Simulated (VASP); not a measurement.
Here is a VASP 6.6.1 calculation.

INCAR

```
PREC = Accurate
ENCUT = 600
EDIFF = 1E-6
ISMEAR = 0
SIGMA = 0.02
LREAL = False
LASPH = True
NELM = 120
ALGO = Normal
ISIF = 2
LWAVE = False
LCHARG = False
GGA = PE
NBANDS = 35
GGA_COMPAT = False
```

File KPOINTS:

```
regular mesh
0
Gamma
  6 6 6
```

File POSCAR:

```
Al2O3
1.0
    2.3899999913      1.3798671217      4.3400000053
   -2.3899999913      1.3798671217      4.3400000053
    0.0000000000     -2.7597342934      4.3399999894
Al O
4 6
Direct
    0.3523000000      0.3523000000      0.3523000000
    0.1477000000      0.1477000000      0.1477000000
    0.6477000000      0.6477000000      0.6477000000
    0.8523000000      0.8523000000      0.8523000000
    0.5564000000      0.9436000000      0.2500000000
    0.2500000000      0.5564000000      0.9436000000
    0.9436000000      0.2500000000      0.5564000000
    0.4436000000      0.0564000000      0.7500000000
    0.7500000000      0.4436000000      0.0564000000
    0.0564000000      0.7500000000      0.4436000000
```

Potentials or basis: VASP PAW PBE potentials, release 64 (Al, O).

The run is started by

```sh
$ cat potpaw_PBE.64/Al/POTCAR potpaw_PBE.64/O/POTCAR > POTCAR
$ mpirun -np 1 vasp_std > vasp.out
```

Question: What does it give for the pressure?

Answer: 4.3 GPa.

Question: What does it give for the largest force?

Answer: 0.031 eV/Å.

Question: What does it give for the band gap on the k mesh?

Answer: 6.07 eV.

Forces on the atoms (eV/Å):
```
Al   0.000  0.000 -0.031
Al   0.000  0.000  0.031
Al   0.000  0.000  0.031
Al   0.000  0.000 -0.031
O   -0.015  0.000  0.000
O    0.008 -0.013  0.000
O    0.008  0.013  0.000
O    0.015  0.000  0.000
O   -0.008  0.013  0.000
O   -0.008 -0.013  0.000
```

Caveat: the cell stands under pressure. A k mesh can miss the band edges.

The PBE single point behind this (10 atoms in its input) took 2.5 min of wall time on one MPI rank of Intel Xeon (Emerald Rapids). The host was shared, so the time is rough.
